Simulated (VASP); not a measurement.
# ScAl3 in VASP: notebook, part 2 of 2

VASP 6.6.1. Earlier steps stand in the parts before.

## Step 3: Single point, r2SCAN (equal strain along all axes, cell held: +4.0 %)

Contents of POSCAR:

```
ScAl3
1.0
    4.2489580316      0.0000000000      0.0000000000
    0.0000000000      4.2489580316      0.0000000000
    0.0000000000      0.0000000000      4.2489580316
Sc Al
1 3
Direct
    0.0000000000      0.0000000000      0.0000000000
    0.5000000000      0.0000000000      0.5000000000
    0.0000000000      0.5000000000      0.5000000000
    0.5000000000      0.5000000000      0.0000000000
```

Contents of INCAR.step1:

```
  PREC = Accurate
  ENCUT = 520
  ISMEAR = 0
  SIGMA = 0.1
  LREAL = F
  LASPH = T
  NELM = 100
  NBANDS = 18
  GGA = PE
  ALGO = Normal
  EDIFF = 1E-4
  LWAVE = T
  LCHARG = F
```

Contents of INCAR.step2:

```
  PREC = Accurate
  ENCUT = 520
  EDIFF = 1E-7
  ISMEAR = 0
  SIGMA = 0.1
  LREAL = F
  LASPH = T
  NELM = 100
  ALGO = Normal
  ISIF = 2
  LWAVE = F
  LCHARG = F
  METAGGA = R2SCAN
  LMIXTAU = T
  NBANDS = 18
  ISTART = 1
```

Contents of KPOINTS:

```
regular mesh
0
Gamma
  14 14 14
```

Potentials or basis: VASP PAW PBE potentials, release 64 (Sc_sv, Al).

Launch:

```console
cat potpaw_PBE.64/Sc_sv/POTCAR potpaw_PBE.64/Al/POTCAR > POTCAR
cp INCAR.step1 INCAR
mpirun -np 1 vasp_std > vasp.out
cp INCAR.step2 INCAR
mpirun -np 1 vasp_std > vasp.out
```

OUTCAR:

```text
PREC = Accurate
   ENCUT = 520
   EDIFF = 1E-7
   ISMEAR = 0
   LREAL = F
   LASPH = T
   NELM = 100
   ISIF = 2
   METAGGA = R2SCAN
   ISTART = 1

 ion  position               nearest neighbor table
   1  0.000  0.000  0.000-   2 3.00   3 3.00   4 3.00   2 3.00   3 3.00   3 3.00   4 3.00   3 3.00
                             2 3.00   4 3.00   2 3.00   4 3.00
   2  0.500  0.000  0.500-   1 3.00   3 3.00   4 3.00   1 3.00   4 3.00   3 3.00   4 3.00   4 3.00
                             1 3.00   3 3.00   1 3.00   3 3.00
   3  0.000  0.500  0.500-   1 3.00   2 3.00   4 3.00   1 3.00   4 3.00   1 3.00   2 3.00   1 3.00
                             2 3.00   4 3.00   4 3.00   2 3.00
   4  0.500  0.500  0.000-   1 3.00   2 3.00   3 3.00   2 3.00   3 3.00   1 3.00   2 3.00   2 3.00
                             1 3.00   3 3.00   3 3.00   1 3.00

  LATTYP: Found a simple cubic cell.
 ALAT       =     4.2489580316

  Lattice vectors:

 A1 = (   4.2489580316,   0.0000000000,   0.0000000000)
 A2 = (   0.0000000000,   4.2489580316,   0.0000000000)
 A3 = (   0.0000000000,   0.0000000000,   4.2489580316)

Analysis of symmetry for initial positions (statically):
[... 182 lines left out ...]
 fundamental gap:      0.0329216607
 Fermi energy:         6.3264739067

 k-point     1 :       0.0000    0.0000    0.0000
  band No.  band energies     occupation
      1     -45.2038      2.00000
      2     -22.8994      2.00000
      3     -22.8994      2.00000
      4     -22.8994      2.00000
      5      -3.7172      2.00000
      6       3.7184      2.00000
[... 481 lines left out ...]
      5      -2.2348      2.00000
      6       0.3040      2.00000
[... 10 lines left out ...]
     17      10.9087      0.00000
     18      11.4789      0.00000

 [... further k-points ...]

------------------------ aborting loop because EDIFF is reached ----------------------------------------

  FORCE on cell =-STRESS in cart. coord.  units (eV):
  Direction    XX          YY          ZZ          XY          YZ          ZX
  --------------------------------------------------------------------------------------
  -------------------------------------------------------------------------------------
  Total       -4.1544123     -4.1544123     -4.1544123      0.0000000     -0.0000000     -0.0000000
  in kB      -86.7706503    -86.7706503    -86.7706503      0.0000000     -0.0000000     -0.0000000
  external PRESSURE =     -86.7706503 kB  Pullay stress =       0.0000000 kB

 VOLUME and BASIS-vectors are now :
 -----------------------------------------------------------------------------
  energy-cutoff  :      520.00
  volume of cell :       76.71
      direct lattice vectors                 reciprocal lattice vectors
     4.248958032  0.000000000  0.000000000     0.235351819  0.000000000  0.000000000
     0.000000000  4.248958032  0.000000000     0.000000000  0.235351819  0.000000000
     0.000000000  0.000000000  4.248958032     0.000000000  0.000000000  0.235351819

 POSITION                                       TOTAL-FORCE (eV/Angst)
 -----------------------------------------------------------------------------------
      0.00000      0.00000      0.00000         0.000000      0.000000      0.000000
      2.12448      0.00000      2.12448         0.000000      0.000000      0.000000
      0.00000      2.12448      2.12448         0.000000      0.000000      0.000000
      2.12448      2.12448      0.00000         0.000000      0.000000      0.000000
 -----------------------------------------------------------------------------------
    total drift:                               -0.000000      0.000000      0.000000

  FREE ENERGIE OF THE ION-ELECTRON SYSTEM (eV)
  ---------------------------------------------------
  free  energy   TOTEN  =       -33.2596810108 eV

  energy  without entropy=      -33.2538644425  energy(sigma->0) =      -33.25677273
```

OSZICAR.step1:

```text
N       E                     dE             d eps       ncg     rms          rms(c)
DAV:   1     0.104669540976E+03    0.10467E+03   -0.80736E+03  4320   0.980E+02
DAV:   2    -0.152444550278E+02   -0.11991E+03   -0.11700E+03  4346   0.280E+02
DAV:   3    -0.201429304218E+02   -0.48985E+01   -0.47327E+01  6586   0.544E+01
DAV:   4    -0.202654595947E+02   -0.12253E+00   -0.12216E+00  6582   0.870E+00
DAV:   5    -0.202677687620E+02   -0.23092E-02   -0.23088E-02  6432   0.109E+00    0.745E+00
DAV:   6    -0.191909805985E+02    0.10768E+01   -0.42286E+00  6508   0.202E+01    0.237E+00
DAV:   7    -0.191496245054E+02    0.41356E-01   -0.16415E-01  6654   0.324E+00    0.153E+00
DAV:   8    -0.191235379011E+02    0.26087E-01   -0.68480E-02  7108   0.222E+00    0.386E-01
DAV:   9    -0.191228474616E+02    0.69044E-03   -0.23014E-02  6572   0.159E+00    0.208E-01
DAV:  10    -0.191220302006E+02    0.81726E-03   -0.53396E-03  7242   0.686E-01    0.340E-02
DAV:  11    -0.191220525730E+02   -0.22372E-04   -0.76815E-04  5794   0.265E-01
   1 F= -.19122053E+02 E0= -.19118778E+02  d E =-.654827E-02
```

Wall time 8.3 min (1 thread of Intel Xeon 8259CL, shared host); peak memory 0.29 GiB.

What came out:

```yaml
Free_energy: -33.2597 eV
Pressure: -8.7 GPa
Band_gap_on_the_k_mesh: zero (bands 10 and 11 overlap by 3.85 eV)
```

Levels at points of the mesh, in eV from the Fermi level:
```csv
k point,band 8,band 9,band 10,band 11,band 12,band 13
"(0.00, 0.00, 0.00)",-1.96,-1.96,-1.96,1.32,1.32,1.32
"(0.50, 0.00, 0.00)",-1.69,-1.36,0.51,0.81,0.81,1.37
"(0.50, 0.50, 0.00)",-4.41,-0.51,-0.51,1.16,1.37,2.05
"(0.50, 0.50, 0.50)",-4.39,-3.15,-3.15,-3.15,0.79,2.55
```

Caveat: the cell differs from its parent crystal (equal strain along all axes, cell held: +4.0 %); the cell stands under tension; the PAW data sets were made with another functional, which shifts forces and pressure a little.

## Step 4: Single point, r2SCAN (equal strain along all axes, cell held: +6.0 %)

Contents of POSCAR:

```
ScAl3
1.0
    4.3306687630      0.0000000000      0.0000000000
    0.0000000000      4.3306687630      0.0000000000
    0.0000000000      0.0000000000      4.3306687630
Sc Al
1 3
Direct
    0.0000000000      0.0000000000      0.0000000000
    0.5000000000      0.0000000000      0.5000000000
    0.0000000000      0.5000000000      0.5000000000
    0.5000000000      0.5000000000      0.0000000000
```

Contents of INCAR.step1:

```
SYSTEM = ScAl3
  ALGO = Normal
  EDIFF = 1E-4
  ENCUT = 520
  GGA = PE
  ISMEAR = 0
  LASPH = .TRUE.
  LCHARG = .FALSE.
  LREAL = .FALSE.
  LWAVE = .TRUE.
  NBANDS = 18
  NELM = 100
  PREC = Accurate
  SIGMA = 0.1
```

Contents of INCAR.step2:

```
SYSTEM = ScAl3
  ALGO = Normal
  EDIFF = 1E-6
  ENCUT = 520
  ISIF = 2
  ISMEAR = 0
  ISTART = 1
  LASPH = .TRUE.
  LCHARG = .FALSE.
  LMIXTAU = .TRUE.
  LREAL = .FALSE.
  LWAVE = .FALSE.
  METAGGA = R2SCAN
  NBANDS = 18
  NELM = 100
  PREC = Accurate
  SIGMA = 0.1
```

Contents of KPOINTS:

```
k-points
0
G
  14 14 14
  0 0 0
```

Launch:

```console
cat potpaw_PBE.64/Sc_sv/POTCAR potpaw_PBE.64/Al/POTCAR > POTCAR
cp INCAR.step1 INCAR
mpirun -np 1 vasp_std > vasp.out
cp INCAR.step2 INCAR
mpirun -np 1 vasp_std > vasp.out
```

Wall time 7.8 min (1 thread of Intel Xeon 8259CL, shared host); peak memory 0.3 GiB.

Results (log left out):

- Free energy: -32.9744 eV
- Pressure: -11.4 GPa
- Band gap on the k mesh: zero (bands 10 and 11 overlap by 3.55 eV)

Levels at points of the mesh, in eV from the Fermi level:
```csv
k point,band 6,band 7,band 8,band 9,band 10,band 11,band 12,band 13,band 14,band 15
"(0.00, 0.00, 0.00)",-2.55,-2.55,-1.90,-1.90,-1.90,1.28,1.28,1.28,1.40,3.93
"(0.50, 0.00, 0.00)",-7.19,-1.59,-1.59,-1.24,0.22,0.77,0.77,1.40,1.55,1.97
"(0.50, 0.50, 0.00)",-5.69,-5.69,-4.25,-0.46,-0.46,1.17,1.32,1.93,2.30,3.03
"(0.50, 0.50, 0.50)",-4.75,-4.75,-4.16,-3.05,-3.05,-3.05,0.70,2.40,2.40,3.46
```

Caveat: the cell differs from its parent crystal (equal strain along all axes, cell held: +6.0 %); the cell stands under tension; the PAW data sets were made with another functional, which shifts forces and pressure a little.

## Step 5: Single point, r2SCAN

Contents of POSCAR:

```
ScAl3
1.0
    4.0855365684      0.0000000000      0.0000000000
    0.0000000000      4.0855365684      0.0000000000
    0.0000000000      0.0000000000      4.0855365684
Sc Al
1 3
Direct
    0.0000000000      0.0000000000      0.0000000000
    0.0000000000      0.5000000000      0.5000000000
    0.5000000000      0.5000000000      0.0000000000
    0.5000000000      0.0000000000      0.5000000000
```

Contents of INCAR.step1:

```
SYSTEM = ScAl3
PREC = Accurate
ENCUT = 550
ISMEAR = 0
SIGMA = 0.1
LREAL = .False.
LASPH = .True.
NELM = 120
NBANDS = 18
GGA = PE
ALGO = Normal
EDIFF = 1E-5
LWAVE = .True.
LCHARG = .False.
GGA_COMPAT = .False.
```

Contents of INCAR.step2:

```
SYSTEM = ScAl3
PREC = Accurate
ENCUT = 550
EDIFF = 1E-6
ISMEAR = 0
SIGMA = 0.1
LREAL = .False.
LASPH = .True.
NELM = 120
ALGO = Normal
ISIF = 2
LWAVE = .False.
LCHARG = .True.
METAGGA = R2SCAN
LMIXTAU = .True.
LELF = .True.
LVHAR = .True.
NBANDS = 18
ISTART = 1
GGA_COMPAT = .False.
```

Contents of KPOINTS:

```
regular mesh
0
Gamma
  9 9 9
  0 0 0
```

Launch:

```console
cat potpaw_PBE.64/Sc_sv/POTCAR potpaw_PBE.64/Al/POTCAR > POTCAR
cp INCAR.step1 INCAR
mpirun -np 1 vasp_std > vasp.out
cp INCAR.step2 INCAR
mpirun -np 1 vasp_std > vasp.out
```

Run time: 2.7 min. Hardware: 1 thread of Intel Xeon 8259CL, shared host; peak memory 0.21 GiB.

The run converged. Its results:

```
Free energy            : -33.5052 eV
Pressure               : 0.1 GPa
Band gap on the k mesh : zero (bands 10 and 11 overlap by 4.05 eV)
```

Levels at points of the mesh, in eV from the Fermi level:
```
           k point  band 6  band 7  band 8  band 9  band 10  band 11  band 12  band 13  band 14  band 15
(0.00, 0.00, 0.00)   -2.74   -2.74   -2.03   -2.03    -2.03     1.30     1.40     1.40     1.40     5.28
```

Caveat: the PAW data sets were made with another functional, which shifts forces and pressure a little.

## Step 6: Single point, r2SCAN (uniaxial strain along a: +4.0 %, then relaxed in part)

Contents of POSCAR:

```
ScAl3
1.0
    4.2489580335      0.0000000000      0.0000000000
    0.0000000000      4.0629903971      0.0000000000
    0.0000000000      0.0000000000      4.0629903971
Sc Al
1 3
Direct
    0.0000000000      0.0000000000      0.0000000000
    0.5000000000      0.0000000000      0.5000000000
    0.0000000000      0.5000000000      0.5000000000
    0.5000000000      0.5000000000      0.0000000000
```

Contents of INCAR.step1:

```
SYSTEM = ScAl3
  PREC = Accurate
  ENCUT = 520
  ISMEAR = 0
  SIGMA = 0.1
  LREAL = .False.
  LASPH = .True.
  NELM = 60
  NBANDS = 18
  GGA = PE
  ALGO = Normal
  EDIFF = 1E-4
  LWAVE = .True.
  LCHARG = .False.
```

Contents of INCAR.step2:

```
SYSTEM = ScAl3
  PREC = Accurate
  ENCUT = 520
  EDIFF = 1E-7
  ISMEAR = 0
  SIGMA = 0.1
  LREAL = .False.
  LASPH = .True.
  NELM = 60
  ALGO = Normal
  ISIF = 2
  LWAVE = .False.
  LCHARG = .False.
  METAGGA = R2SCAN
  LMIXTAU = .True.
  NBANDS = 18
  ISTART = 1
```

Contents of KPOINTS:

```
regular mesh
0
Gamma
  14 14 14
  0 0 0
```

Potentials or basis: VASP PAW PBE potentials, release 64 (Sc_sv, Al).

Launch:

```console
cat potpaw_PBE.64/Sc_sv/POTCAR potpaw_PBE.64/Al/POTCAR > POTCAR
cp INCAR.step1 INCAR
mpirun -np 1 vasp_std > vasp.out
cp INCAR.step2 INCAR
mpirun -np 1 vasp_std > vasp.out
```

Run time: 26 min. Hardware: 1 thread of Intel Xeon 8259CL, shared host; peak memory 0.44 GiB.

It converged, with:

```
Free energy            : -33.4533 eV
Pressure               : -2.3 GPa
Band gap on the k mesh : zero (bands 10 and 11 overlap by 4.28 eV)
```

Stress tensor (GPa, compression positive):
```
-6.98  0.00  0.00
 0.00 -0.03  0.00
 0.00  0.00 -0.03
```

Levels at points of the mesh, in eV from the Fermi level:
```
           k point  band 8  band 9  band 10  band 11  band 12  band 13
(0.00, 0.00, 0.00)   -2.42   -1.78    -1.78     1.32     1.35     1.35
(0.50, 0.00, 0.00)   -1.69   -1.44     1.09     1.09     1.22     1.39
(0.00, 0.50, 0.00)   -1.63   -1.59     0.58     0.65     1.15     1.61
(0.50, 0.50, 0.00)   -4.64   -0.52    -0.37     1.34     1.66     2.10
(0.00, 0.50, 0.50)   -4.63   -0.75    -0.75     0.92     1.09     2.37
(0.50, 0.50, 0.50)   -4.72   -3.38    -3.18    -3.18     0.97     2.72
```

Caveat: the cell differs from its parent crystal (uniaxial strain along a: +4.0 %, then relaxed in part); the stress differs along the axes, from -7 to -0 GPa; the PAW data sets were made with another functional, which shifts forces and pressure a little.

## Step 7: The runs side by side

```csv
cell,k mesh,cutoff (eV),gap on the mesh (eV),pressure (GPa)
"a = 4.086 Å, 4 atoms",14 × 14 × 14,520,none,0.0
"a = 4.249 Å, 4 atoms",14 × 14 × 14,520,none,-8.7
"a = 4.331 Å, 4 atoms",14 × 14 × 14,520,none,-11.4
"a = 4.086 Å, 4 atoms",9 × 9 × 9,550,none,0.1
"a = 4.249, b = 4.063, c = 4.063 Å, 4 atoms",14 × 14 × 14,520,none,-2.3
```

Alike in all rows: task single point; level r2SCAN; potentials or basis VASP PAW PBE potentials, release 64 (Sc_sv, Al); no spin polarisation; smearing gaussian 0.1 eV.

Caveats: the PAW data sets were made with another functional, which shifts forces and pressure a little; the cell stands under tension (at least some runs); the stress differs along the axes, from -7 to -0 GPa (at least some runs).

Total energies depend on the potentials used, so only differences within one code and one set of settings carry meaning.

The gap in the log of VASP goes by the Fermi energy; the results here count the filled bands.